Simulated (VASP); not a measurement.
Here is a VASP 6.6.1 calculation.

File POSCAR:

```
SnSe
1.0
    6.0200000000      0.0000000000      0.0000000000
    0.0000000000     -6.0200000000      0.0000000000
    0.0000000000      0.0000000000     -6.0200000000
Sn Se
4 4
Direct
    0.0000000000      0.5000000000      0.5000000000
    0.5000000000      0.0000000000      0.5000000000
    0.5000000000      0.5000000000      0.0000000000
    0.0000000000      0.0000000000      0.0000000000
    0.5000000000      0.0000000000      0.0166112957
    0.0000000000      0.5000000000      0.0000000000
    0.0000000000      0.0000000000      0.5000000000
    0.5000000000      0.5000000000      0.5000000000
```

The input INCAR.step1:

```
ALGO = Normal
EDIFF = 1E-4
ENCUT = 520
GGA = PE
ISMEAR = 0
LASPH = T
LCHARG = F
LREAL = F
LWAVE = T
NBANDS = 50
NELM = 100
PREC = Accurate
SIGMA = 0.05
```

File INCAR.step2:

```
ALGO = Normal
EDIFF = 1E-7
ENCUT = 520
ISIF = 2
ISMEAR = 0
ISTART = 1
LASPH = T
LCHARG = T
LELF = T
LMIXTAU = T
LREAL = F
LVHAR = T
LWAVE = F
METAGGA = R2SCAN
NBANDS = 50
NELM = 100
PREC = Accurate
SIGMA = 0.05
```

The input KPOINTS:

```
k-points
0
Gamma
  6 6 6
```

Potentials or basis: VASP PAW PBE potentials, release 64 (Sn_d, Se).

Run with:

```console
$ cat potpaw_PBE.64/Sn_d/POTCAR potpaw_PBE.64/Se/POTCAR > POTCAR
$ cp INCAR.step1 INCAR
$ mpirun -np 1 vasp_std > vasp.out
$ cp INCAR.step2 INCAR
$ mpirun -np 1 vasp_std > vasp.out
```

Task: Estimate the pressure.

Result: 0.0 GPa.

Task: Predict the largest force.

Result: 0.058 eV/Å.

Stress tensor (GPa, compression positive):
```
-0.03  0.00  0.00
 0.00 -0.03  0.00
 0.00  0.00  0.06
```

Caveat: the cell differs from its parent crystal (atom 5 (Se) moved -0.100 Å along Cartesian [0 0 1]); the PAW data sets were made with another functional, which shifts forces and pressure a little.

Timing: the r2SCAN single point behind this (8 atoms in its input) took 49 min of wall time on one MPI rank of Intel Xeon 8259CL. The host was shared with other jobs, which can slow a run.
